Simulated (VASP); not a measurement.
# Cd (P6/mmm) in VASP: further runs

The runs below take Cd through single point, with r2SCAN.

Everything below comes from runs of VASP 6.6.1. Logs are shortened: lines on timing, memory, paths and dates and some standing lists are left out, and cuts for length are marked.

**1. The cell of the first run**

Symmetry: P6/mmm, No. 191, hexagonal system. Conventional cell: a = 5.050 Å, b = 5.050 Å, c = 3.038 Å, α = 90.00°, β = 90.00°, γ = 120.00°. Cd (site symmetry 6/mmm) has 14 Cd at 3.04 to 3.29 Å within 4.0 Å. Cd (site symmetry -6m2) has 11 Cd at 2.92 to 3.29 Å within 3.8 Å.

This isn't the form of Cd at room conditions, which is hcp.

**2. Single point, r2SCAN (22.37 Å³/atom)**

The input, POSCAR:

```
Cd
1.0
    5.0504384388      0.0000000000      0.0000000000
   -2.5252192194      4.3738079883      0.0000000000
    0.0000000000      0.0000000000      3.0383264534
Cd
3
Direct
    1.0000000000      1.0000000000      0.0000000000
    0.3333333333      0.6666666667      0.5000000000
    0.6666666667      0.3333333333      0.5000000000
```

The input, INCAR.step1:

```
PREC = Accurate
ENCUT = 520
ISMEAR = -1
SIGMA = 0.1
LREAL = F
LASPH = T
NELM = 100
NBANDS = 25
GGA = PE
ALGO = Normal
EDIFF = 1E-4
LWAVE = T
LCHARG = F
```

The input, INCAR.step2:

```
PREC = Accurate
ENCUT = 520
EDIFF = 1E-6
ISMEAR = -1
SIGMA = 0.1
LREAL = F
LASPH = T
NELM = 100
ALGO = Normal
ISIF = 2
LWAVE = F
LCHARG = T
METAGGA = R2SCAN
LMIXTAU = T
LELF = T
LVHAR = T
NBANDS = 25
ISTART = 1
```

The input, KPOINTS:

```
regular mesh
0
Gamma
  8 8 12
```

Potentials or basis: VASP PAW PBE potentials, release 64 (Cd).

The run is started by

```
cat potpaw_PBE.64/Cd/POTCAR > POTCAR
cp INCAR.step1 INCAR
mpirun -np 1 vasp_std > vasp.out
cp INCAR.step2 INCAR
mpirun -np 1 vasp_std > vasp.out
```

OUTCAR:

```text
PREC = Accurate
   ENCUT = 520
   EDIFF = 1E-6
   ISMEAR = -1
   LREAL = F
   LASPH = T
   NELM = 100
   ISIF = 2
   METAGGA = R2SCAN
   ISTART = 1

 ion  position               nearest neighbor table
   1  0.000  0.000  0.000-   2 3.29   3 3.29   2 3.29   3 3.29   3 3.29   3 3.29   2 3.29   2 3.29
                             3 3.29   3 3.29   2 3.29   2 3.29
   2  0.333  0.667  0.500-   3 2.92   3 2.92   3 2.92   1 3.29   1 3.29   1 3.29   1 3.29   1 3.29
                             1 3.29
   3  0.667  0.333  0.500-   2 2.92   2 2.92   2 2.92   1 3.29   1 3.29   1 3.29   1 3.29   1 3.29
                             1 3.29

  LATTYP: Found a hexagonal cell.
 ALAT       =     5.0504384388
 C/A-ratio  =     0.6015965723

  Lattice vectors:

 A1 = (   5.0504384388,   0.0000000000,   0.0000000000)
 A2 = (  -2.5252192194,   4.3738079883,   0.0000000000)
 A3 = (   0.0000000000,   0.0000000000,   3.0383264534)

Analysis of symmetry for initial positions (statically):
=====================================================================
 Subroutine PRICEL returns:
 Original cell was already a primitive cell.

 Routine SETGRP: Setting up the symmetry group for a
 hexagonal supercell.

 Subroutine GETGRP returns: Found 24 space group operations
 (whereof 24 operations were pure point group operations)
 out of a pool of 24 trial point group operations.

The static configuration has the point symmetry D_6h.

Analysis of symmetry for dynamics (positions and initial velocities):
=====================================================================
 Subroutine PRICEL returns:
 Original cell was already a primitive cell.

 Routine SETGRP: Setting up the symmetry group for a
 hexagonal supercell.

 Subroutine GETGRP returns: Found 24 space group operations
 (whereof 24 operations were pure point group operations)
 out of a pool of 24 trial point group operations.

The dynamic configuration has the point symmetry D_6h.

 Subroutine INISYM returns: Found 24 space group operations
 (whereof 24 operations are pure point group operations),
 and found     1 'primitive' translations

----------------------------------------------------------------------------------------

                                     Primitive cell

  volume of cell :      67.1156

  direct lattice vectors                    reciprocal lattice vectors
     5.050438439  0.000000000  0.000000000     0.198002611  0.114316861  0.000000000
    -2.525219219  4.373807988  0.000000000     0.000000000  0.228633722  0.000000000
     0.000000000  0.000000000  3.038326453     0.000000000  0.000000000  0.329128557

  length of vectors
     5.050438439  5.050438439  3.038326453     0.228633722  0.228633722  0.329128557

  position of ions in fractional coordinates (direct lattice)
     0.000000000  0.000000000  0.000000000
     0.333333333  0.666666667  0.500000000
     0.666666667  0.333333333  0.500000000

  ion indices of the primitive-cell ions
   primitive index   ion index
                 1           1
                 2           2
                 3           3

----------------------------------------------------------------------------------------

 KPOINTS: regular mesh

Automatic generation of k-mesh.
 Grid dimensions read from file:
 generate k-points for:    8    8   12

 Generating k-lattice:

  Cartesian coordinates                     Fractional coordinates (reciprocal lattice)
     0.024750326  0.014289608  0.000000000     0.125000000  0.000000000  0.000000000
     0.000000000  0.028579215  0.000000000     0.000000000  0.125000000  0.000000000
     0.000000000  0.000000000  0.027427380     0.000000000  0.000000000  0.083333333

  Length of vectors
     0.028579215  0.028579215  0.027427380

  Shift w.r.t. Gamma in fractional coordinates (k-lattice)
     0.000000000  0.000000000  0.000000000

 Subroutine IBZKPT returns following result:
 ===========================================

 Found     70 irreducible k-points:

 Following reciprocal coordinates:
            Coordinates               Weight
  0.000000  0.000000  0.000000      1.000000
  0.125000 -0.000000  0.000000      6.000000
  0.250000 -0.000000  0.000000      6.000000
  0.375000  0.000000  0.000000      6.000000
  0.500000 -0.000000  0.000000      3.000000
  0.125000  0.125000  0.000000      6.000000
[... 16 lines left out ...]
  0.250000 -0.000000  0.166667     12.000000
  0.375000  0.000000  0.166667     12.000000
 [... further k-points ...]
   k-points           NKPTS =     70   k-points in BZ     NKDIM =     70   number of bands    NBANDS=     25
   number of dos      NEDOS =    301   number of ions     NIONS =      3
   total plane-waves  NPLWV =  38400
   dimension x,y,z NGX =    40 NGY =   40 NGZ =   24
   dimension x,y,z NGXF=    80 NGYF=   80 NGZF=   48
   ions per type =               3
   NGX,Y,Z   is equivalent  to a cutoff of  13.17, 13.17, 13.13 a.u.
   NGXF,Y,Z  is equivalent  to a cutoff of  26.33, 26.33, 26.26 a.u.
 SYSTEM =  unknown system
   PREC   = accura    normal or accurate (medium, high low for compatibility)
   ISTART =      1    job   : 0-new  1-cont  2-samecut
   ICHARG =      0    charge: 1-file 2-atom 10-const
   ISPIN  =      1    spin polarized calculation?
   LNONCOLLINEAR =      F non collinear calculations
   LSORBIT =      F    spin-orbit coupling
   LASPH  =      T    aspherical Exc in radial PAW
   ENCUT  =  520.0 eV  38.22 Ry    6.18 a.u.   9.39  9.39  5.65*2*pi/ulx,y,z
   NELM   =    100;   NELMIN=  2; NELMDL=  0     # of ELM steps
   EDIFF  = 0.1E-05   stopping-criterion for ELM
   LREAL  =      F    real-space projection
   EDIFFG = 0.1E-04   stopping-criterion for IOM
   NSW    =      0    number of steps for IOM
   IBRION =     -1    ionic relax: 0-MD 1-quasi-New 2-CG
   NFREE  =      0    steps in history (QN), initial steepest desc. (CG)
   ISIF   =      2    stress and relaxation
   ISYM   =      2    0-nonsym 1-usesym 2-fastsym
   POTIM  = 0.5000    time-step for ionic-motion
   TEBEG  =    0.0;   TEEND  =   0.0 temperature during run
   PSTRESS=    0.0 pullay stress
   NELECT =      36.0000    total number of electrons
   NUPDOWN=      -1.0000    fix difference up-down
   EMIN   =  10.00;   EMAX   =-10.00  energy-range for DOS
   EFERMI =   0.00;   METHOD = LEGACY
   ISMEAR =    -1;   SIGMA  =   0.10  broadening in eV -4-tet -1-fermi 0-gaus
   EFERMI_NEDOS =   21; number of points for ismear=-14 and -15
   IALGO  =     38    algorithm
   IMIX   =      4    mixing-type and parameters
     AMIX     =   0.40;   BMIX     =  1.00
     AMIX_MAG =   1.60;   BMIX_MAG =  1.00
  volume/ion in A,a.u.               =      22.37       150.97
  Fermi-wavevector in a.u.,A,eV,Ry     =   1.330152  2.513623 24.072845  1.769304
  Thomas-Fermi vector in A             =   2.459260
   LORBIT       =      0    0 simple, 1 ext, 2 COOP (PROOUT), +10 PAW based schemes
   METAGGA = R2SCAN    functional components
   LHFCALC =     F    Hartree Fock is set to
   AEXX    =    0.0000 exact exchange contribution
   IVDW    =     0    specifies the selected vdW correction
   LEPSILON=     F    determine dielectric tensor
   LRPA    =     F    only Hartree local field effects (RPA)
 non-spin polarized calculation
  energy-cutoff  :      520.00
  volume of cell :       67.12
 maximum number of plane-waves:      1824
 NGX is ok and might be reduce to    40

 number of electron      35.9999993 magnetization

 Free energy of the ion-electron system (eV)
  ---------------------------------------------------
  ext. energy  EPLUGINS =         0.00000000
  ---------------------------------------------------
  free energy    TOTEN  =       -60.04555543 eV

  energy without entropy =      -60.01284575  energy(sigma->0) =      -60.02920059

 E-fermi :   2.7607     XC(G=0): -11.6161

 val. band max:        2.7284173432   @ k =   0.0000   0.0000   0.3333
 cond. band min:       2.7952677857   @ k =   0.3750   0.1250   0.4167
 fundamental gap:      0.0668504425
 Fermi energy:         2.7607351929

 k-point     1 :       0.0000    0.0000    0.0000
  band No.  band energies     occupation
      1      -7.6006      2.00000
      2      -7.0590      2.00000
      3      -7.0255      2.00000
      4      -6.8943      2.00000
      5      -6.8943      2.00000
      6      -6.7294      2.00000
[... 17 lines left out ...]
     24      15.2967      0.00000
     25      18.5660      0.00000

 k-point     2 :       0.1250   -0.0000    0.0000
  band No.  band energies     occupation
      1      -7.5743      2.00000
      2      -7.1009      2.00000
      3      -7.0601      2.00000
      4      -6.9979      2.00000
      5      -6.9896      2.00000
      6      -6.7731      2.00000
[... 17 lines left out ...]
     24      15.3457      0.00000
     25      17.2578      0.00000

 k-point     3 :       0.2500   -0.0000    0.0000
  band No.  band energies     occupation
      1      -7.5039      2.00000
      2      -7.2696      2.00000
      3      -7.1215      2.00000
      4      -7.1077      2.00000
      5      -7.0528      2.00000
      6      -6.8120      2.00000
[... 17 lines left out ...]
     24      14.8359      0.00000
     25      14.9610      0.00000

 k-point     4 :       0.3750    0.0000    0.0000
  band No.  band energies     occupation
      1      -7.4216      2.00000
      2      -7.4046      2.00000
      3      -7.1988      2.00000
      4      -7.1667      2.00000
      5      -7.0883      2.00000
      6      -6.8514      2.00000
[... 17 lines left out ...]
     24      12.6734      0.00000
     25      12.7655      0.00000
[... 477 lines left out ...]
 k-point    22 :       0.1250   -0.0000    0.1667
  band No.  band energies     occupation
      1      -7.3715      2.00000
      2      -7.0983      2.00000
      3      -7.0733      2.00000
      4      -6.9090      2.00000
      5      -6.9013      2.00000
      6      -6.8778      2.00000
[... 17 lines left out ...]
     24      14.2144      0.00000
     25      15.1596      0.00000

 k-point    23 :       0.2500   -0.0000    0.1667
  band No.  band energies     occupation
      1      -7.3283      2.00000
      2      -7.2179      2.00000
      3      -7.1498      2.00000
      4      -6.9437      2.00000
      5      -6.9061      2.00000
      6      -6.8754      2.00000
[... 17 lines left out ...]
     24      12.5513      0.00000
     25      14.3999      0.00000

 k-point    24 :       0.3750    0.0000    0.1667
  band No.  band energies     occupation
      1      -7.3551      2.00000
      2      -7.2139      2.00000
      3      -7.1908      2.00000
      4      -7.0144      2.00000
      5      -6.8937      2.00000
      6      -6.8632      2.00000
[... 17 lines left out ...]
     24      11.8980      0.00000
     25      12.7412      0.00000

 [... further k-points ...]

------------------------ aborting loop because EDIFF is reached ----------------------------------------

  FORCE on cell =-STRESS in cart. coord.  units (eV):
  Direction    XX          YY          ZZ          XY          YZ          ZX
  --------------------------------------------------------------------------------------
  -------------------------------------------------------------------------------------
  Total        0.2093060      0.2093060     -0.0392091      0.0000000      0.0000000      0.0000000
  in kB        4.9965367      4.9965367     -0.9359968      0.0000000      0.0000000      0.0000000
  external PRESSURE =       3.0190256 kB  Pullay stress =       0.0000000 kB

 VOLUME and BASIS-vectors are now :
 -----------------------------------------------------------------------------
  energy-cutoff  :      520.00
  volume of cell :       67.12
      direct lattice vectors                 reciprocal lattice vectors
     5.050438439  0.000000000  0.000000000     0.198002611  0.114316861  0.000000000
    -2.525219219  4.373807988  0.000000000     0.000000000  0.228633722  0.000000000
     0.000000000  0.000000000  3.038326453     0.000000000  0.000000000  0.329128557

 POSITION                                       TOTAL-FORCE (eV/Angst)
 -----------------------------------------------------------------------------------
      0.00000      0.00000      0.00000        -0.000000      0.000000      0.000000
     -0.00000      2.91587      1.51916        -0.000000      0.000000      0.000000
      2.52522      1.45794      1.51916         0.000000     -0.000000      0.000000
 -----------------------------------------------------------------------------------
    total drift:                                0.000000     -0.000000      0.000000

  FREE ENERGIE OF THE ION-ELECTRON SYSTEM (eV)
  ---------------------------------------------------
  free  energy   TOTEN  =       -60.0455554341 eV

  energy  without entropy=      -60.0128457541  energy(sigma->0) =      -60.02920059
```

It took 5.8 min on 1 thread of Intel Xeon Platinum 8488C (Sapphire Rapids), shared host; peak memory 0.25 GiB.

Results:

| Item | Value |
| --- | --- |
| Free energy | -60.0456 eV |
| Pressure | 0.3 GPa |
| Band gap on the k mesh | zero (bands 18 and 19 overlap by 4.69 eV) |

Caveat: the PAW data sets were made with another functional, which shifts forces and pressure a little.

**3. Single point, r2SCAN (23.27 Å³/atom)**

This run uses another cell than the first one, of 23.27 Å³/atom.

The input, POSCAR:

```
Cd
1.0
    5.1168991977      0.0000000000      0.0000000000
   -2.5584495989      4.4313646938      0.0000000000
    0.0000000000      0.0000000000      3.0783090181
Cd
3
Direct
    1.0000000000      1.0000000000      0.0000000000
    0.3333333333      0.6666666667      0.5000000000
    0.6666666667      0.3333333333      0.5000000000
```

The input, INCAR.step1:

```
  ALGO = Normal
  EDIFF = 1E-4
  ENCUT = 520
  GGA = PE
  ISMEAR = -1
  LASPH = T
  LCHARG = F
  LREAL = F
  LWAVE = T
  NBANDS = 25
  NELM = 60
  PREC = Accurate
  SIGMA = 0.1
```

The input, INCAR.step2:

```
  ALGO = Normal
  EDIFF = 1E-6
  ENCUT = 520
  ISIF = 2
  ISMEAR = -1
  ISTART = 1
  LASPH = T
  LCHARG = F
  LMIXTAU = T
  LREAL = F
  LWAVE = F
  METAGGA = R2SCAN
  NBANDS = 25
  NELM = 60
  PREC = Accurate
  SIGMA = 0.1
```

The input, KPOINTS:

```
k-points
0
Gamma
  8 8 12
```

Potentials or basis: VASP PAW PBE potentials, release 64 (Cd).

The run is started by

```
cat potpaw_PBE.64/Cd/POTCAR > POTCAR
cp INCAR.step1 INCAR
mpirun -np 1 vasp_std > vasp.out
cp INCAR.step2 INCAR
mpirun -np 1 vasp_std > vasp.out
```

Wall time 5.4 min (1 thread of Intel Xeon Platinum 8488C (Sapphire Rapids), shared host); peak memory 0.25 GiB.

The run converged. Its results:

```
Free energy            : -60.0357 eV
Pressure               : -1.4 GPa
Band gap on the k mesh : zero (bands 18 and 19 overlap by 4.71 eV)
```

Stress tensor (GPa, compression positive):
```
-1.23  0.00  0.00
 0.00 -1.23  0.00
 0.00  0.00 -1.76
```

Levels at points of the mesh, in eV from the Fermi level:
| k point | band 14 | band 15 | band 16 | band 17 | band 18 | band 19 | band 20 | band 21 | band 22 | band 23 |
| --- | --- | --- | --- | --- | --- | --- | --- | --- | --- | --- |
| (0.00, 0.00, 0.00) | -8.77 | -8.77 | -8.75 | 0.25 | 0.46 | 0.83 | 0.83 | 0.88 | 0.88 | 8.18 |
| (0.50, 0.00, 0.00) | -8.88 | -8.73 | -6.36 | -6.31 | -2.09 | -1.14 | 6.87 | 6.89 | 7.60 | 7.61 |
| (0.00, 0.00, 0.50) | -8.83 | -8.56 | -3.89 | -3.51 | 3.56 | 3.69 | 3.69 | 3.85 | 4.83 | 4.91 |
| (0.50, 0.00, 0.50) | -8.74 | -8.64 | -2.21 | -1.44 | -1.44 | -0.79 | 2.40 | 2.50 | 2.82 | 4.23 |

Caveat: the PAW data sets were made with another functional, which shifts forces and pressure a little.

The gap in the log of VASP goes by the Fermi energy; the results here count the filled bands.